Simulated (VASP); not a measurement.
The system is VCrC2.

```xyz
4
Lattice="1.4606 0.8433 4.7394 -1.4606 0.8433 4.7394 0.0000 -1.6866 4.7394" Properties=species:S:1:pos:R:3 pbc="T T T"
Cr    0.0000    0.0000    7.1091
V     0.0000    0.0000    0.0000
C     0.0000    0.0000    3.5369
C     0.0000    0.0000   10.6813
```

Base run:

```yaml
Program: VASP 6.6.1
Functional: PBE
Potentials_or_basis: VASP PAW PBE potentials, release 64 (Cr_pv, V_sv, C)
Cutoff: 520 eV
k_mesh: 9 × 9 × 9
Occupations: fermi-dirac, width 0.05 eV
Spin: collinear spin, ferromagnetic start
Starting_moments: "[3.72, 2.48, 0.0, 0.0] μB"
Fixed_moment: 6.2 μB
```

Its results: pressure 49.4 GPa; site moments Cr +2.95; V +1.89; C +0.32 μB; largest force 0.108 eV/Å.

Task: The run is repeated on the same cell with these changes: fixed moment from 6.2 μB to 5 μB; moments at the start from [3.72, 2.48, 0.0, 0.0] to [3.0, 2.0, 0.0, 0.0]. What comes out?

Result: Pressure 32.7 GPa; site moments Cr +2.65; V +1.56; C +0.15 μB; largest force 0.122 eV/Å.

Caveats: the cell stands under pressure; the total moment is fixed, so each spin has its own Fermi level and the state may be an excited one.

Of two timed runs behind this (PBE single point; inputs of 4 atoms), the shorter took 5.7 min of wall time and the longer 5.9 min, on one MPI rank of Intel Xeon Platinum 8259CL (Skylake/Cascade Lake). Launch command: `mpirun -np 1 vasp_std > vasp.out`. The hosts were shared, so the times are rough.
